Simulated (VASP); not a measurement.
# FrBr (Fm-3m) in VASP: further runs

The runs below take FrBr through single point, with PBEsol.

Everything below comes from runs of VASP 6.6.1. Logs are shortened: lines on timing, memory, paths and dates and some standing lists are left out, and cuts for length are marked.

### Step 1. The cell of the first run

Symmetry: Fm-3m, No. 225, cubic system. Conventional cell: a = 7.770 Å, b = 7.770 Å, c = 7.770 Å, α = 90.00°, β = 90.00°, γ = 90.00°. Fr (site symmetry m-3m) has 6 Br at 3.88 Å within 5.1 Å. Br (site symmetry m-3m) has 6 Fr at 3.88 Å within 5.1 Å.

### Step 2. Single point, PBEsol (58.64 Å³/atom)

INCAR reads:

```
  PREC = Accurate
  ENCUT = 500
  EDIFF = 1E-6
  ISMEAR = 0
  SIGMA = 0.05
  LREAL = False
  LASPH = True
  NELM = 120
  ALGO = Normal
  ISIF = 2
  LWAVE = False
  LCHARG = False
  GGA = PS
  NBANDS = 15
  GGA_COMPAT = False
```

KPOINTS reads:

```
Automatic mesh
0
Gamma
  4 4 4
```

POSCAR reads:

```
FrBr
1.0
    0.0000000000      3.8849602850      3.8849602850
    3.8849602850      0.0000000000      3.8849602850
    3.8849602850      3.8849602850      0.0000000000
Fr Br
1 1
Direct
    0.5000000000      0.5000000000      0.5000000000
    0.0000000000      0.0000000000      0.0000000000
```

Potentials or basis: VASP PAW PBE potentials, release 64 (Fr_sv, Br).

Launch:

```console
cat potpaw_PBE.64/Fr_sv/POTCAR potpaw_PBE.64/Br/POTCAR > POTCAR
mpirun -np 1 vasp_std > vasp.out
```

OUTCAR:

```text
PREC = Accurate
   ENCUT = 500
   EDIFF = 1E-6
   ISMEAR = 0
   LREAL = False
   LASPH = True
   NELM = 120
   ISIF = 2
   GGA = PS

 ion  position               nearest neighbor table
   1  0.500  0.500  0.500-
   2  0.000  0.000  0.000-

  LATTYP: Found a face centered cubic cell.
 ALAT       =     7.7699205700

  Lattice vectors:

 A1 = (   0.0000000000,   3.8849602850,   3.8849602850)
 A2 = (   3.8849602850,   0.0000000000,   3.8849602850)
 A3 = (   3.8849602850,   3.8849602850,   0.0000000000)

Analysis of symmetry for initial positions (statically):
=====================================================================
 Subroutine PRICEL returns:
 Original cell was already a primitive cell.

 Routine SETGRP: Setting up the symmetry group for a
 face centered cubic supercell.

 Subroutine GETGRP returns: Found 48 space group operations
 (whereof 48 operations were pure point group operations)
 out of a pool of 48 trial point group operations.

The static configuration has the point symmetry O_h .

Analysis of symmetry for dynamics (positions and initial velocities):
=====================================================================
 Subroutine PRICEL returns:
 Original cell was already a primitive cell.

 Routine SETGRP: Setting up the symmetry group for a
 face centered cubic supercell.

 Subroutine GETGRP returns: Found 48 space group operations
 (whereof 48 operations were pure point group operations)
 out of a pool of 48 trial point group operations.

The dynamic configuration has the point symmetry O_h .

 Subroutine INISYM returns: Found 48 space group operations
 (whereof 48 operations are pure point group operations),
 and found     1 'primitive' translations

----------------------------------------------------------------------------------------

                                     Primitive cell

  volume of cell :     117.2708

  direct lattice vectors                    reciprocal lattice vectors
     0.000000000  3.884960285  3.884960285    -0.128701444  0.128701444  0.128701444
     3.884960285  0.000000000  3.884960285     0.128701444 -0.128701444  0.128701444
     3.884960285  3.884960285  0.000000000     0.128701444  0.128701444 -0.128701444

  length of vectors
     5.494163524  5.494163524  5.494163524     0.222917441  0.222917441  0.222917441

  position of ions in fractional coordinates (direct lattice)
     0.500000000  0.500000000  0.500000000
     0.000000000  0.000000000  0.000000000

  ion indices of the primitive-cell ions
   primitive index   ion index
                 1           1
                 2           2

----------------------------------------------------------------------------------------

 KPOINTS: Automatic mesh

Automatic generation of k-mesh.
 Grid dimensions read from file:
 generate k-points for:    4    4    4

 Generating k-lattice:

  Cartesian coordinates                     Fractional coordinates (reciprocal lattice)
    -0.032175361  0.032175361  0.032175361     0.250000000  0.000000000  0.000000000
     0.032175361 -0.032175361  0.032175361     0.000000000  0.250000000  0.000000000
     0.032175361  0.032175361 -0.032175361     0.000000000  0.000000000  0.250000000

  Length of vectors
     0.055729360  0.055729360  0.055729360

  Shift w.r.t. Gamma in fractional coordinates (k-lattice)
     0.000000000  0.000000000  0.000000000

 Subroutine IBZKPT returns following result:
 ===========================================

 Found      8 irreducible k-points:

 Following reciprocal coordinates:
            Coordinates               Weight
  0.000000  0.000000  0.000000      1.000000
  0.250000  0.000000  0.000000      8.000000
  0.500000  0.000000  0.000000      4.000000
  0.250000  0.250000  0.000000      6.000000
  0.500000  0.250000  0.000000     24.000000
 -0.250000  0.250000  0.000000     12.000000
  0.500000  0.500000  0.000000      3.000000
 -0.250000  0.500000  0.250000      6.000000
   k-points           NKPTS =      8   k-points in BZ     NKDIM =      8   number of bands    NBANDS=     15
   number of dos      NEDOS =    301   number of ions     NIONS =      2
   total plane-waves  NPLWV =  64000
   dimension x,y,z NGX =    40 NGY =   40 NGZ =   40
   dimension x,y,z NGXF=    80 NGYF=   80 NGZF=   80
   ions per type =               1   1
   NGX,Y,Z   is equivalent  to a cutoff of  12.10, 12.10, 12.10 a.u.
   NGXF,Y,Z  is equivalent  to a cutoff of  24.21, 24.21, 24.21 a.u.
 SYSTEM =  unknown system
   PREC   = accura    normal or accurate (medium, high low for compatibility)
   ISTART =      0    job   : 0-new  1-cont  2-samecut
   ICHARG =      2    charge: 1-file 2-atom 10-const
   ISPIN  =      1    spin polarized calculation?
   LNONCOLLINEAR =      F non collinear calculations
   LSORBIT =      F    spin-orbit coupling
   LASPH  =      T    aspherical Exc in radial PAW
   ENCUT  =  500.0 eV  36.75 Ry    6.06 a.u.  10.02 10.02 10.02*2*pi/ulx,y,z
   NELM   =    120;   NELMIN=  2; NELMDL= -5     # of ELM steps
   EDIFF  = 0.1E-05   stopping-criterion for ELM
   LREAL  =      F    real-space projection
   EDIFFG = 0.1E-04   stopping-criterion for IOM
   NSW    =      0    number of steps for IOM
   IBRION =     -1    ionic relax: 0-MD 1-quasi-New 2-CG
   NFREE  =      0    steps in history (QN), initial steepest desc. (CG)
   ISIF   =      2    stress and relaxation
   ISYM   =      2    0-nonsym 1-usesym 2-fastsym
   POTIM  = 0.5000    time-step for ionic-motion
   TEBEG  =    0.0;   TEEND  =   0.0 temperature during run
   PSTRESS=    0.0 pullay stress
   NELECT =      16.0000    total number of electrons
   NUPDOWN=      -1.0000    fix difference up-down
   EMIN   =  10.00;   EMAX   =-10.00  energy-range for DOS
   EFERMI =   0.00;   METHOD = LEGACY
   ISMEAR =     0;   SIGMA  =   0.05  broadening in eV -4-tet -1-fermi 0-gaus
   EFERMI_NEDOS =   21; number of points for ismear=-14 and -15
   IALGO  =     38    algorithm
   IMIX   =      4    mixing-type and parameters
     AMIX     =   0.40;   BMIX     =  1.00
     AMIX_MAG =   1.60;   BMIX_MAG =  1.00
  volume/ion in A,a.u.               =      58.64       395.69
  Fermi-wavevector in a.u.,A,eV,Ry     =   0.842788  1.592638  9.664100  0.710291
  Thomas-Fermi vector in A             =   1.957551
   LORBIT       =      0    0 simple, 1 ext, 2 COOP (PROOUT), +10 PAW based schemes
   GGA     = PS    functional components
   LHFCALC =     F    Hartree Fock is set to
   AEXX    =    0.0000 exact exchange contribution
   IVDW    =     0    specifies the selected vdW correction
   LEPSILON=     F    determine dielectric tensor
   LRPA    =     F    only Hartree local field effects (RPA)
 non-spin polarized calculation
 Gauss-broadening in eV      SIGMA  =   0.05
  energy-cutoff  :      500.00
  volume of cell :      117.27
 maximum number of plane-waves:      2996
   NGX = 21   NGY = 21   NGZ = 21

 number of electron      15.9999999 magnetization

 Free energy of the ion-electron system (eV)
  ---------------------------------------------------
  ext. energy  EPLUGINS =         0.00000000
  ---------------------------------------------------
  free energy    TOTEN  =        -6.01886390 eV

  energy without entropy =       -6.01886390  energy(sigma->0) =       -6.01886390

 E-fermi :  -1.6564     XC(G=0):  -6.6599

 val. band max:       -1.9282726679   @ k =   0.0000   0.0000   0.0000
 cond. band min:       1.6640535269   @ k =   0.0000   0.0000   0.0000
 fundamental gap:      3.5923261948
 Fermi energy:        -1.6563918982

 k-point     1 :       0.0000    0.0000    0.0000
  band No.  band energies     occupation
      1     -23.5929      2.00000
      2     -13.8811      2.00000
      3      -7.2867      2.00000
      4      -7.2867      2.00000
      5      -7.2867      2.00000
      6      -1.9283      2.00000
      7      -1.9283      2.00000
      8      -1.9283      2.00000
      9       1.6641      0.00000
     10       4.4924      0.00000
     11       4.4924      0.00000
     12       4.4924      0.00000
     13       5.2670      0.00000
     14       5.2670      0.00000
     15       7.1386      0.00000

 k-point     2 :       0.2500    0.0000    0.0000
  band No.  band energies     occupation
      1     -23.5901      2.00000
      2     -13.8855      2.00000
      3      -7.3319      2.00000
      4      -7.2905      2.00000
      5      -7.2905      2.00000
      6      -2.2514      2.00000
      7      -2.0560      2.00000
      8      -2.0560      2.00000
      9       2.7603      0.00000
     10       4.3353      0.00000
     11       5.0403      0.00000
     12       5.0403      0.00000
     13       5.9577      0.00000
     14       5.9577      0.00000
     15       8.5015      0.00000

 k-point     3 :       0.5000    0.0000    0.0000
  band No.  band energies     occupation
      1     -23.5874      2.00000
      2     -13.8898      2.00000
      3      -7.3769      2.00000
      4      -7.2941      2.00000
      5      -7.2941      2.00000
      6      -2.4982      2.00000
      7      -2.1754      2.00000
      8      -2.1754      2.00000
      9       4.2021      0.00000
     10       4.6222      0.00000
     11       6.0090      0.00000
     12       6.0090      0.00000
     13       7.1054      0.00000
     14       7.2191      0.00000
     15       7.2191      0.00000
[... 55 lines left out ...]
 k-point     7 :       0.5000    0.5000    0.0000
  band No.  band energies     occupation
      1     -23.5858      2.00000
      2     -13.8704      2.00000
      3      -7.5337      2.00000
      4      -7.3859      2.00000
      5      -7.3859      2.00000
      6      -1.9807      2.00000
      7      -1.9364      2.00000
      8      -1.9364      2.00000
      9       3.1989      0.00000
     10       3.9414      0.00000
     11       5.9393      0.00000
     12       6.0037      0.00000
     13       6.1664      0.00000
     14       7.4280      0.00000
     15       7.4280      0.00000

 k-point     8 :      -0.2500    0.5000    0.2500
  band No.  band energies     occupation
      1     -23.5857      2.00000
      2     -13.8759      2.00000
      3      -7.4604      2.00000
      4      -7.4604      2.00000
      5      -7.3111      2.00000
      6      -2.2439      2.00000
      7      -1.9732      2.00000
      8      -1.9732      2.00000
      9       4.2899      0.00000
     10       4.2899      0.00000
     11       5.0617      0.00000
     12       5.1110      0.00000
     13       7.1232      0.00000
     14       7.4600      0.00000
     15       8.0526      0.00000

------------------------ aborting loop because EDIFF is reached ----------------------------------------

  FORCE on cell =-STRESS in cart. coord.  units (eV):
  Direction    XX          YY          ZZ          XY          YZ          ZX
  --------------------------------------------------------------------------------------
  -------------------------------------------------------------------------------------
  Total       -0.9756590     -0.9756590     -0.9756590     -0.0000000     -0.0000000      0.0000000
  in kB      -13.3296547    -13.3296547    -13.3296547     -0.0000000     -0.0000000      0.0000000
  external PRESSURE =     -13.3296547 kB  Pullay stress =       0.0000000 kB

 VOLUME and BASIS-vectors are now :
 -----------------------------------------------------------------------------
  energy-cutoff  :      500.00
  volume of cell :      117.27
      direct lattice vectors                 reciprocal lattice vectors
     0.000000000  3.884960285  3.884960285    -0.128701444  0.128701444  0.128701444
     3.884960285  0.000000000  3.884960285     0.128701444 -0.128701444  0.128701444
     3.884960285  3.884960285  0.000000000     0.128701444  0.128701444 -0.128701444

 POSITION                                       TOTAL-FORCE (eV/Angst)
 -----------------------------------------------------------------------------------
      3.88496      3.88496      3.88496        -0.000000     -0.000000     -0.000000
      0.00000      0.00000      0.00000         0.000000      0.000000      0.000000
 -----------------------------------------------------------------------------------
    total drift:                                0.000000     -0.000000     -0.000000

  FREE ENERGIE OF THE ION-ELECTRON SYSTEM (eV)
  ---------------------------------------------------
  free  energy   TOTEN  =        -6.0188639010 eV

  energy  without entropy=       -6.0188639010  energy(sigma->0) =       -6.01886390
```

Wall time 8.8 s (1 thread of Intel Xeon 6975P-C (Granite Rapids), shared host); peak memory 0.24 GiB.

What came out:

| Property | Result |
| --- | --- |
| Free energy | -6.0189 eV |
| Pressure | -1.3 GPa |
| Band gap on the k mesh | 3.59 eV |

Caveat: the PAW data sets were made with another functional, which shifts forces and pressure a little; spin-orbit coupling is left out, which moves the levels of the heavy elements.

[end of part 1 of 2]
